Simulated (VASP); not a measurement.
## SiSn6O16 (a cell with a defect): single point with PBE

The system is SiSn6O16 (a cell with a defect).

```
Sn Si O
1.0
     4.82746    4.82746    0.00000
    -4.82746    4.82746    0.00000
     0.00000    0.00000    6.47591
Sn Si O
6 1 16
Cartesian
  -2.4030 2.4122 1.6747
  2.4672 2.3475 1.5609
  -0.0061 -0.0100 -0.0029
  -2.4128 2.4093 4.7938
  2.3561 2.4536 4.9107
  0.0032 -0.0081 3.2349
  -0.1641 4.6633 -0.0040
  -3.9173 3.8861 1.6145
  0.9434 3.8152 1.0594
  -0.8888 0.9425 1.6197
  -0.8104 5.6609 1.3335
  1.4492 1.3958 -0.0008
  1.6218 6.3782 -0.0010
  -1.4310 3.4515 -0.0078
  3.3719 3.4109 -0.0034
  -3.9159 3.8897 4.8539
  0.8111 3.9773 5.1370
  -0.8886 0.9441 4.8519
  -0.9347 5.8305 5.4098
  1.4988 1.4671 3.2345
  1.5137 6.2799 3.2310
  -1.5048 3.3703 3.2378
  3.3311 3.3434 3.2357
```

| Property | Result |
| --- | --- |
| Program | VASP 6.6.1 |
| Task | single point |
| Functional | PBE |
| Potentials or basis | VASP PAW PBE potentials, release 64 (Sn_d, Si, O) |
| Cutoff | 520 eV |
| k mesh | 1 × 1 × 1 |
| Occupations | fermi-dirac, width 0.01 eV |
| Spin | no spin polarisation |
| Dipole correction | no |
| Charge | -4 |
| Further INCAR settings | ALGO = Normal; EDIFF = 1e-06; NBANDS = 109; NELECT = 188.0 |

* Largest force: 0.110 eV/Å

Forces in eV/Å, atoms in the order of the input:
```
Sn   0.003  0.006 -0.024
Sn   0.011 -0.007  0.016
Sn   0.000 -0.005  0.002
Sn   0.002  0.003  0.025
Sn  -0.016  0.022 -0.022
Sn  -0.003 -0.001  0.001
Si   0.034  0.015  0.000
O    0.026 -0.017 -0.009
O   -0.011  0.014  0.012
O   -0.021  0.025 -0.009
O    0.006 -0.011  0.003
O   -0.004 -0.006 -0.002
O   -0.051 -0.048  0.001
O    0.006  0.004 -0.002
O    0.007  0.004  0.001
O    0.027 -0.020  0.007
O   -0.013  0.006 -0.006
O   -0.020  0.026  0.006
O    0.009 -0.013  0.001
O   -0.003 -0.004  0.000
O   -0.068 -0.073  0.000
O    0.075  0.080  0.000
O    0.004  0.000  0.000
```

Levels at points of the mesh, in eV from the Fermi level:
| k point | band 91 | band 92 | band 93 | band 94 | band 95 | band 96 | band 97 | band 98 |
| --- | --- | --- | --- | --- | --- | --- | --- | --- |
| (0.00, 0.00, 0.00) | -0.43 | -0.37 | -0.30 | -0.15 | 0.15 | 2.76 | 2.98 | 3.59 |

Run time: 2.3 min on 1 thread of Intel Xeon 8481C (shared host), peak memory 0.33 GiB.

Caveat: the k points lie up to 0.97 Å⁻¹ apart, too coarse for converged energies, forces and pressures; the cell carries a net charge on a neutralising background, which shifts energy and pressure; the cell is charged against a uniform background, so pressure and absolute levels hang on convention; spin-orbit coupling is left out, which moves the levels of the heavy elements.
